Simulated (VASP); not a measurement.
# W2Se (I4/mmm) in VASP: single point with PBE

Aim: the single point of W2Se with PBE.

Program: VASP 6.6.1. These are calculated values, not measurements. Logs are shortened: lines on timing, memory, paths and dates and some standing lists are left out, and cuts for length are marked.

### 1 The cell of the first run

Symmetry: I4/mmm, No. 139, tetragonal system. Conventional cell: a = 4.441 Å, b = 4.441 Å, c = 5.391 Å, α = 90.00°, β = 90.00°, γ = 90.00°. W (site symmetry -4m2) has 4 Se at 2.60 Å and 6 W at 2.70 to 3.14 Å within 3.4 Å. Se (site symmetry 4/mmm) has 8 W at 2.60 Å within 3.4 Å.

The cell was generated, and may not be a known phase.

### 2 Single point, PBE

The input, INCAR:

```
SYSTEM = W2Se
  ALGO = Normal
  EDIFF = 1E-6
  ENCUT = 500
  GGA = PE
  GGA_COMPAT = .False.
  ISIF = 2
  ISMEAR = 0
  LASPH = .True.
  LCHARG = .False.
  LREAL = .False.
  LWAVE = .False.
  NBANDS = 24
  NELM = 120
  PREC = Accurate
  SIGMA = 0.2
```

The input, KPOINTS:

```
k-points
0
Gamma
  6 6 6
  0 0 0
```

The input, POSCAR:

```
W2Se
1.0
   -2.2202760703      2.2202760703      2.6952641131
    2.2202760703     -2.2202760703      2.6952641131
    2.2202760703      2.2202760703     -2.6952641131
W Se
2 1
Direct
    0.7500000000      0.2500000000      0.5000000000
    0.2500000000      0.7500000000      0.5000000000
    0.5000000000      0.5000000000      0.0000000000
```

Potentials or basis: VASP PAW PBE potentials, release 64 (W_sv, Se).

On the command line:

```sh
> cat potpaw_PBE.64/W_sv/POTCAR potpaw_PBE.64/Se/POTCAR > POTCAR
> mpirun -np 1 vasp_std > vasp.out
```

OUTCAR:

```text
SYSTEM = W2Se
   EDIFF = 1E-6
   ENCUT = 500
   GGA = PE
   ISIF = 2
   ISMEAR = 0
   LASPH = .True.
   LREAL = .False.
   NELM = 120
   PREC = Accurate

 ion  position               nearest neighbor table
   1  0.750  0.250  0.500-   3 2.60   3 2.60   3 2.60   3 2.60   2 2.70   2 2.70   2 3.14   2 3.14
                             2 3.14   2 3.14
   2  0.250  0.750  0.500-   3 2.60   3 2.60   3 2.60   3 2.60   1 2.70   1 2.70   1 3.14   1 3.14
                             1 3.14   1 3.14
   3  0.500  0.500  0.000-   2 2.60   1 2.60   2 2.60   1 2.60   1 2.60   2 2.60   1 2.60   2 2.60

  LATTYP: Found a body centered tetragonal cell.
 ALAT       =     4.4405521406
 C/A-ratio  =     1.2139319741

  Lattice vectors:

 A1 = (  -2.2202760703,   2.2202760703,   2.6952641131)
 A2 = (   2.2202760703,  -2.2202760703,   2.6952641131)
 A3 = (   2.2202760703,   2.2202760703,  -2.6952641131)

Analysis of symmetry for initial positions (statically):
=====================================================================
 Subroutine PRICEL returns:
 Original cell was already a primitive cell.

 Routine SETGRP: Setting up the symmetry group for a
 body centered tetragonal supercell.

 Subroutine GETGRP returns: Found 16 space group operations
 (whereof 16 operations were pure point group operations)
 out of a pool of 16 trial point group operations.

The static configuration has the point symmetry D_4h.

Analysis of symmetry for dynamics (positions and initial velocities):
=====================================================================
 Subroutine PRICEL returns:
 Original cell was already a primitive cell.

 Routine SETGRP: Setting up the symmetry group for a
 body centered tetragonal supercell.

 Subroutine GETGRP returns: Found 16 space group operations
 (whereof 16 operations were pure point group operations)
 out of a pool of 16 trial point group operations.

The dynamic configuration has the point symmetry D_4h.

 Subroutine INISYM returns: Found 16 space group operations
 (whereof 16 operations are pure point group operations),
 and found     1 'primitive' translations

----------------------------------------------------------------------------------------

                                     Primitive cell

  volume of cell :      53.1466

  direct lattice vectors                    reciprocal lattice vectors
    -2.220276070  2.220276070  2.695264113     0.000000000  0.225197221  0.185510577
     2.220276070 -2.220276070  2.695264113     0.225197221  0.000000000  0.185510577
     2.220276070  2.220276070 -2.695264113     0.225197221  0.225197221  0.000000000

  length of vectors
     4.138079300  4.138079300  4.138079300     0.291766966  0.291766966  0.318476964

  position of ions in fractional coordinates (direct lattice)
     0.750000000  0.250000000  0.500000000
     0.250000000  0.750000000  0.500000000
     0.500000000  0.500000000  0.000000000

  ion indices of the primitive-cell ions
   primitive index   ion index
                 1           1
                 2           2
                 3           3

----------------------------------------------------------------------------------------

 KPOINTS: k-points

Automatic generation of k-mesh.
 Grid dimensions read from file:
 generate k-points for:    6    6    6

 Generating k-lattice:

  Cartesian coordinates                     Fractional coordinates (reciprocal lattice)
     0.000000000  0.037532870  0.030918429     0.166666667 -0.000000000  0.000000000
     0.037532870  0.000000000  0.030918429    -0.000000000  0.166666667  0.000000000
     0.037532870  0.037532870  0.000000000     0.000000000  0.000000000  0.166666667

  Length of vectors
     0.048627828  0.048627828  0.053079494

  Shift w.r.t. Gamma in fractional coordinates (k-lattice)
     0.000000000  0.000000000  0.000000000

 Subroutine IBZKPT returns following result:
 ===========================================

 Found     30 irreducible k-points:

 Following reciprocal coordinates:
            Coordinates               Weight
  0.000000  0.000000  0.000000      1.000000
  0.166667  0.000000 -0.000000      8.000000
  0.333333  0.000000 -0.000000      8.000000
  0.500000  0.000000 -0.000000      4.000000
  0.166667  0.166667 -0.000000      8.000000
  0.333333  0.166667 -0.000000     16.000000
[... 16 lines left out ...]
 -0.333333 -0.333333  0.166667      8.000000
 -0.166667 -0.333333  0.166667      8.000000
 [... further k-points ...]
   k-points           NKPTS =     30   k-points in BZ     NKDIM =     30   number of bands    NBANDS=     24
   number of dos      NEDOS =    301   number of ions     NIONS =      3
   total plane-waves  NPLWV =  27000
   dimension x,y,z NGX =    30 NGY =   30 NGZ =   30
   dimension x,y,z NGXF=    60 NGYF=   60 NGZF=   60
   ions per type =               2   1
   NGX,Y,Z   is equivalent  to a cutoff of  12.05, 12.05, 12.05 a.u.
   NGXF,Y,Z  is equivalent  to a cutoff of  24.10, 24.10, 24.10 a.u.
 SYSTEM =  W2Se
   PREC   = accura    normal or accurate (medium, high low for compatibility)
   ISTART =      0    job   : 0-new  1-cont  2-samecut
   ICHARG =      2    charge: 1-file 2-atom 10-const
   ISPIN  =      1    spin polarized calculation?
   LNONCOLLINEAR =      F non collinear calculations
   LSORBIT =      F    spin-orbit coupling
   LASPH  =      T    aspherical Exc in radial PAW
   ENCUT  =  500.0 eV  36.75 Ry    6.06 a.u.   7.54  7.54  7.54*2*pi/ulx,y,z
   NELM   =    120;   NELMIN=  2; NELMDL= -5     # of ELM steps
   EDIFF  = 0.1E-05   stopping-criterion for ELM
   LREAL  =      F    real-space projection
   EDIFFG = 0.1E-04   stopping-criterion for IOM
   NSW    =      0    number of steps for IOM
   IBRION =     -1    ionic relax: 0-MD 1-quasi-New 2-CG
   NFREE  =      0    steps in history (QN), initial steepest desc. (CG)
   ISIF   =      2    stress and relaxation
   ISYM   =      2    0-nonsym 1-usesym 2-fastsym
   POTIM  = 0.5000    time-step for ionic-motion
   TEBEG  =    0.0;   TEEND  =   0.0 temperature during run
   PSTRESS=    0.0 pullay stress
   NELECT =      34.0000    total number of electrons
   NUPDOWN=      -1.0000    fix difference up-down
   EMIN   =  10.00;   EMAX   =-10.00  energy-range for DOS
   EFERMI =   0.00;   METHOD = LEGACY
   ISMEAR =     0;   SIGMA  =   0.20  broadening in eV -4-tet -1-fermi 0-gaus
   EFERMI_NEDOS =   21; number of points for ismear=-14 and -15
   IALGO  =     38    algorithm
   IMIX   =      4    mixing-type and parameters
     AMIX     =   0.40;   BMIX     =  1.00
     AMIX_MAG =   1.60;   BMIX_MAG =  1.00
  volume/ion in A,a.u.               =      17.72       119.55
  Fermi-wavevector in a.u.,A,eV,Ry     =   1.410618  2.665681 27.073454  1.989843
  Thomas-Fermi vector in A             =   2.532553
   LORBIT       =      0    0 simple, 1 ext, 2 COOP (PROOUT), +10 PAW based schemes
   GGA     = PE    functional components
   LHFCALC =     F    Hartree Fock is set to
   AEXX    =    0.0000 exact exchange contribution
   IVDW    =     0    specifies the selected vdW correction
   LEPSILON=     F    determine dielectric tensor
   LRPA    =     F    only Hartree local field effects (RPA)
 non-spin polarized calculation
 Gauss-broadening in eV      SIGMA  =   0.20
  energy-cutoff  :      500.00
  volume of cell :       53.15
 maximum number of plane-waves:      1359
   NGX = 15   NGY = 15   NGZ = 15

 number of electron      33.9999994 magnetization

 Free energy of the ion-electron system (eV)
  ---------------------------------------------------
  ext. energy  EPLUGINS =         0.00000000
  ---------------------------------------------------
  free energy    TOTEN  =       -25.82116158 eV

  energy without entropy =      -25.76211534  energy(sigma->0) =      -25.79163846

 E-fermi :   9.5111     XC(G=0): -12.2345

 val. band max:        9.5095661446   @ k =  -0.3333   0.3333   0.1667
 cond. band min:       9.5365597532   @ k =   0.5000   0.5000   0.1667
 fundamental gap:      0.0269936086
 Fermi energy:         9.5110705282

 k-point     1 :       0.0000    0.0000    0.0000
  band No.  band energies     occupation
      1     -64.7207      2.00000
      2     -64.6279      2.00000
      3     -29.3896      2.00000
      4     -29.0046      2.00000
      5     -29.0046      2.00000
      6     -28.9093      2.00000
[... 16 lines left out ...]
     23      14.1629      0.00000
     24      14.1629      0.00000

 k-point     2 :       0.1667    0.0000   -0.0000
  band No.  band energies     occupation
      1     -64.7144      2.00000
      2     -64.6341      2.00000
      3     -29.3305      2.00000
      4     -29.0018      2.00000
      5     -29.0000      2.00000
      6     -28.9195      2.00000
[... 16 lines left out ...]
     23      13.2204      0.00000
     24      14.4960      0.00000

 k-point     3 :       0.3333    0.0000   -0.0000
  band No.  band energies     occupation
      1     -64.6973      2.00000
      2     -64.6509      2.00000
      3     -29.1656      2.00000
      4     -28.9920      2.00000
      5     -28.9866      2.00000
      6     -28.9439      2.00000
[... 16 lines left out ...]
     23      13.6366      0.00000
     24      14.9627      0.00000

 k-point     4 :       0.5000    0.0000   -0.0000
  band No.  band energies     occupation
      1     -64.6741      2.00000
      2     -64.6740      2.00000
      3     -28.9840      2.00000
      4     -28.9708      2.00000
      5     -28.9646      2.00000
      6     -28.9563      2.00000
[... 16 lines left out ...]
     23      13.9774      0.00000
     24      15.7663      0.00000

 k-point     5 :       0.1667    0.1667   -0.0000
  band No.  band energies     occupation
      1     -64.6998      2.00000
      2     -64.6485      2.00000
      3     -29.1569      2.00000
      4     -29.0484      2.00000
      5     -28.9806      2.00000
      6     -28.9483      2.00000
[... 16 lines left out ...]
     23      13.1336      0.00000
     24      14.9605      0.00000

 k-point     6 :       0.3333    0.1667   -0.0000
  band No.  band energies     occupation
      1     -64.6784      2.00000
      2     -64.6697      2.00000
      3     -29.0768      2.00000
      4     -28.9815      2.00000
      5     -28.9559      2.00000
      6     -28.9402      2.00000
[... 16 lines left out ...]
     23      13.3314      0.00000
     24      15.8250      0.00000
[... 379 lines left out ...]
 k-point    21 :      -0.3333    0.5000    0.1667
  band No.  band energies     occupation
      1     -64.7010      2.00000
      2     -64.6467      2.00000
      3     -29.3790      2.00000
      4     -29.1353      2.00000
      5     -29.0071      2.00000
      6     -28.9243      2.00000
[... 16 lines left out ...]
     23      13.7553      0.00000
     24      16.2889      0.00000

 k-point    22 :      -0.1667    0.5000    0.1667
  band No.  band energies     occupation
      1     -64.6872      2.00000
      2     -64.6608      2.00000
      3     -29.2001      2.00000
      4     -29.0576      2.00000
      5     -29.0514      2.00000
      6     -28.8834      2.00000
[... 16 lines left out ...]
     23      13.5010      0.00000
     24      16.0421      0.00000

 k-point    23 :      -0.3333   -0.3333    0.1667
  band No.  band energies     occupation
      1     -64.6846      2.00000
      2     -64.6632      2.00000
      3     -29.2088      2.00000
      4     -29.1170      2.00000
      5     -29.0454      2.00000
      6     -28.8870      2.00000
[... 16 lines left out ...]
     23      13.0179      0.00000
     24      15.4628      0.00000

 k-point    24 :      -0.1667   -0.3333    0.1667
  band No.  band energies     occupation
      1     -64.6827      2.00000
      2     -64.6654      2.00000
      3     -29.0611      2.00000
      4     -29.0588      2.00000
      5     -28.9555      2.00000
      6     -28.9039      2.00000
[... 16 lines left out ...]
     23      13.4184      0.00000
     24      14.9306      0.00000

 [... further k-points ...]

------------------------ aborting loop because EDIFF is reached ----------------------------------------

  FORCE on cell =-STRESS in cart. coord.  units (eV):
  Direction    XX          YY          ZZ          XY          YZ          ZX
  --------------------------------------------------------------------------------------
  -------------------------------------------------------------------------------------
  Total        0.0580455      0.0580455      0.2748488      0.0000000      0.0000000      0.0000000
  in kB        1.7498619      1.7498619      8.2856989      0.0000000      0.0000000      0.0000000
  external PRESSURE =       3.9284742 kB  Pullay stress =       0.0000000 kB

 VOLUME and BASIS-vectors are now :
 -----------------------------------------------------------------------------
  energy-cutoff  :      500.00
  volume of cell :       53.15
      direct lattice vectors                 reciprocal lattice vectors
    -2.220276070  2.220276070  2.695264113     0.000000000  0.225197221  0.185510577
     2.220276070 -2.220276070  2.695264113     0.225197221  0.000000000  0.185510577
     2.220276070  2.220276070 -2.695264113     0.225197221  0.225197221  0.000000000

 POSITION                                       TOTAL-FORCE (eV/Angst)
 -----------------------------------------------------------------------------------
      0.00000      2.22028      1.34763         0.000000     -0.000000      0.000000
      2.22028      0.00000      1.34763        -0.000000      0.000000     -0.000000
      0.00000      0.00000      2.69526        -0.000000     -0.000000     -0.000000
 -----------------------------------------------------------------------------------
    total drift:                                0.000000     -0.000000      0.000000

  FREE ENERGIE OF THE ION-ELECTRON SYSTEM (eV)
  ---------------------------------------------------
  free  energy   TOTEN  =       -25.8211615768 eV

  energy  without entropy=      -25.7621153438  energy(sigma->0) =      -25.79163846
```

It took 44 s on 1 thread of Intel Xeon 8481C, shared host; peak memory 0.19 GiB.

What came out:

| Quantity | Value |
| --- | --- |
| Free energy | -25.8212 eV |
| Pressure | 0.4 GPa |
| Band gap on the k mesh | zero (bands 17 and 18 overlap by 2.79 eV) |

Levels at points of the mesh, in eV from the Fermi level:
| k point | band 13 | band 14 | band 15 | band 16 | band 17 | band 18 | band 19 | band 20 | band 21 | band 22 |
| --- | --- | --- | --- | --- | --- | --- | --- | --- | --- | --- |
| (0.00, 0.00, 0.00) | -4.30 | -3.96 | -2.12 | 0.78 | 2.16 | 2.16 | 2.46 | 2.46 | 3.37 | 4.62 |
| (0.50, 0.00, 0.00) | -2.29 | -1.66 | -1.47 | -1.34 | -0.94 | -0.63 | -0.49 | -0.42 | 2.44 | 4.17 |
| (0.50, 0.50, 0.00) | -4.05 | -3.50 | -3.14 | -1.46 | -0.37 | 0.55 | 1.58 | 1.84 | 2.89 | 3.75 |
| (0.50, 0.50, 0.50) | -4.45 | -2.91 | -2.33 | -0.67 | -0.67 | 1.23 | 1.23 | 1.73 | 2.91 | 4.30 |

Caveat: spin-orbit coupling is left out, which moves the levels of the heavy elements.

The gap in the log of VASP goes by the Fermi energy; the results here count the filled bands.